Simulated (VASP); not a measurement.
Write the native input for VASP 6.6.1 that does the following.

| Property | Result |
| --- | --- |
| Task | single point |
| Functional | PBEsol |
| Potentials or basis | VASP PAW PBE potentials, release 64 (Cs_sv, Cl) |
| Cutoff | 500 eV |
| k mesh | 6 × 6 × 6 |
| Occupations | gaussian, width 0.05 eV |
| Spin | no spin polarisation |
| Dipole correction | no |
| Further INCAR settings | ALGO = Normal; EDIFF = 1e-06; NBANDS = 15 |

The structure of CsCl lies in POSCAR:

```
CsCl
1.0
    0.0000000000      3.7908000000      3.6504000000
    3.7908000000      0.0000000000      3.6504000000
    3.7908000000      3.7908000000      0.0000000000
Cs Cl
1 1
Direct
    0.0000000000      0.0000000000      0.0000000000
    0.5000000000      0.5000000000      0.5000000000
```

This cell differs from its parent crystal: strain +0.080 along x and y, +0.040 along z.

The input as run:

INCAR

```
PREC     = Accurate       # precision mode
ENCUT    = 500            # plane-wave cutoff, eV
EDIFF    = 1E-6           # SCF threshold, eV
ISMEAR   = 0              # smearing method
SIGMA    = 0.05           # smearing width, eV
LREAL    = False          # projectors in reciprocal space
LASPH    = True           # aspherical terms in the spheres
NELM     = 120            # most SCF steps
ALGO     = Normal         # electronic algorithm
ISIF     = 2              # what is computed and relaxed
LWAVE    = False          # write WAVECAR
LCHARG   = False          # write CHGCAR
GGA      = PS             # functional
NBANDS   = 15             # bands
GGA_COMPAT= False
```

KPOINTS

```
Automatic mesh
0
Gamma
  6 6 6
```

Potentials or basis: VASP PAW PBE potentials, release 64 (Cs_sv, Cl).

Launch:

```sh
$ cat potpaw_PBE.64/Cs_sv/POTCAR potpaw_PBE.64/Cl/POTCAR > POTCAR
$ mpirun -np 1 vasp_std > vasp.out
```

Results of the run:

```
Pressure               : -1.9 GPa
Band gap on the k mesh : 4.28 eV
```

Caveat: the cell differs from its parent crystal (strain +0.080 along x and y, +0.040 along z); the PAW data sets were made with another functional, which shifts forces and pressure a little; spin-orbit coupling is left out, which moves the levels of the heavy elements.

It took 30 s on 1 thread of Intel(R) Xeon(R) 6975P-C (Granite Rapids) (shared host), peak memory 0.25 GiB.
